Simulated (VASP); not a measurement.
Wanted: the native input for a VASP 6.6.1 run.

| Item | Value |
| --- | --- |
| Task | single point |
| Functional | revPBE |
| Potentials or basis | VASP PAW PBE potentials, release 64 (Ru_pv) |
| Cutoff | 520 eV |
| k mesh | 22 × 22 × 12 |
| Occupations | fermi-dirac, width 0.05 eV |
| Spin | collinear spin, ferromagnetic start |
| Starting moments | [1.0, 1.0] μB |
| Dipole correction | no |
| Further INCAR settings | ALGO = Normal; EDIFF = 1e-06; NBANDS = 25 |

The structure of Ru lies in POSCAR:

```
Ru
1.0
    2.6962758510      0.0000000000      0.0000000000
   -1.3481379255      2.3350433826      0.0000000000
    0.0000000000      0.0000000000      4.2417999376
Ru
2
Direct
    0.3333333333      0.6666666667      0.2500000000
    0.6666666667      0.3333333333      0.7500000000
```

These files were run (other wordings do the same):

INCAR

```
SYSTEM = Ru
  ALGO = Normal
  EDIFF = 1E-6
  ENCUT = 520
  GGA = RE
  ISIF = 2
  ISMEAR = -1
  ISPIN = 2
  LASPH = .TRUE.
  LCHARG = .TRUE.
  LELF = .TRUE.
  LMAXMIX = 4
  LORBIT = 11
  LREAL = .FALSE.
  LVHAR = .TRUE.
  LWAVE = .FALSE.
  MAGMOM = 1 1
  NBANDS = 25
  NELM = 150
  PREC = Accurate
  SIGMA = 0.05
```

KPOINTS

```
k-points
0
G
  22 22 12
  0 0 0
```

Potentials or basis: VASP PAW PBE potentials, release 64 (Ru_pv).

Run with:

```console
$ cat potpaw_PBE.64/Ru_pv/POTCAR > POTCAR
$ mpirun -np 1 vasp_std > vasp.out
```

Results of the run:

```json
{
  "Pressure": "13.4 GPa",
  "Band gap on the k mesh": "zero (filled and empty bands overlap)",
  "Net moment": "0.00 μB per cell",
  "Valence electrons inside the program's atomic spheres": "Ru 12.71"
}
```

Caveat: the cell stands under pressure; an empty level that is flat over the whole mesh can mark a ghost state of the potentials, or a narrow d or f band; the PAW data sets were made with another functional, which shifts forces and pressure a little.

Run time: 7.5 min on 1 thread of AMD EPYC 7R13, with other jobs on the host, peak memory 0.4 GiB.
